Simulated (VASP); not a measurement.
Write the native input for VASP 6.6.1 that does the following.

```
Task                   : single point
Functional             : PBEsol
Potentials or basis    : VASP PAW PBE potentials, release 64 (Cu, O)
Cutoff                 : 520 eV
k mesh                 : 11 × 11 × 11
Occupations            : fermi-dirac, width 0.05 eV
Spin                   : no spin polarisation
Dipole correction      : no
Further INCAR settings : ALGO = Normal; EDIFF = 1e-06; NBANDS = 16
```

The structure of CuO lies in POSCAR:

```
CuO
1.0
    0.0000000000      2.0879543312      2.0879543312
    2.0879543312      0.0000000000      2.0879543312
    2.0879543312      2.0879543312      0.0000000000
Cu O
1 1
Direct
    0.0294977200      0.0281008700      0.9080259900
    0.4705022800      0.4718991300      0.5919740100
```

The input as run:

INCAR

```
  PREC = Accurate
  ENCUT = 520
  EDIFF = 1E-6
  ISMEAR = -1
  SIGMA = 0.05
  LREAL = F
  LASPH = T
  NELM = 80
  ALGO = Normal
  ISIF = 2
  LWAVE = F
  LCHARG = T
  GGA = PS
  LELF = T
  LVHAR = T
  NBANDS = 16
```

KPOINTS

```
regular mesh
0
Gamma
  11 11 11
```

Potentials or basis: VASP PAW PBE potentials, release 64 (Cu, O).

Run with:

```bash
$ cat potpaw_PBE.64/Cu/POTCAR potpaw_PBE.64/O/POTCAR > POTCAR
$ mpirun -np 1 vasp_std > vasp.out
```

Results of the run:

- Pressure: 19.7 GPa
- Largest force: 1.178 eV/Å
- Band gap on the k mesh: zero (an odd number of electrons rules out a gap without spin polarisation)

Caveat: the cell stands under pressure; the PAW data sets were made with another functional, which shifts forces and pressure a little; an odd number of electrons without spin polarisation forces a metal; a magnetic or distorted state may lie lower; semilocal functionals often make such compounds metallic where correlation or magnetic order opens a gap, which also shifts bond lengths.

It took 100 s on 1 thread of Intel(R) Xeon(R) Platinum 8375C CPU @ 2.90GHz (Ice Lake), on a shared host, peak memory 0.31 GiB.
